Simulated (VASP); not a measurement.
Set up this calculation in VASP 6.6.1, as the native input.

| Quantity | Value |
| --- | --- |
| Task | single point |
| Functional | LDA |
| Potentials or basis | VASP PAW LDA potentials, release 64 (Ti_sv, O) |
| Cutoff | 520 eV |
| k mesh | 8 × 8 × 10 |
| Occupations | gaussian, width 0.05 eV |
| Spin | no spin polarisation |
| Dipole correction | no |
| Further INCAR settings | ALGO = Normal; EDIFF = 1e-06; NBANDS = 33 |

The structure of TiO2 lies in POSCAR:

```
TiO2
1.0
    4.5916107798      0.0000000000      0.0000000000
    0.0000000000      4.5916107798      0.0000000000
    0.0000000000      0.0000000000      3.3220303992
Ti O
2 4
Direct
    0.0000000000      0.0000000000      0.0000000000
    0.5000000000      0.5000000000      0.5000000000
    0.3039457556      0.3039457556      0.0000000000
    0.1960542444      0.8039457556      0.5000000000
    0.6960542444      0.6960542444      0.0000000000
    0.8039457556      0.1960542444      0.5000000000
```

One way to write it, as run:

INCAR

```
SYSTEM = TiO2
  PREC = Accurate
  ENCUT = 520
  EDIFF = 1E-6
  ISMEAR = 0
  SIGMA = 0.05
  LREAL = .False.
  LASPH = .True.
  NELM = 60
  ALGO = Normal
  ISIF = 2
  LWAVE = .False.
  LCHARG = .False.
  GGA = CA
  NBANDS = 33
```

KPOINTS

```
regular mesh
0
Gamma
  8 8 10
  0 0 0
```

Potentials or basis: VASP PAW LDA potentials, release 64 (Ti_sv, O).

Command:

```sh
$ cat potpaw_LDA.64/Ti_sv/POTCAR potpaw_LDA.64/O/POTCAR > POTCAR
$ mpirun -np 1 vasp_std > vasp.out
```

Results of the run:

```
Pressure               : -29.2 GPa
Largest force          : 0.046 eV/Å
Band gap on the k mesh : 1.49 eV
```

Caveat: the stress differs along the axes, from -46 to -21 GPa.

Wall time 2.5 min on 1 thread of Intel(R) Xeon(R) 6975P-C (Granite Rapids), with other jobs on the host, peak memory 0.28 GiB.
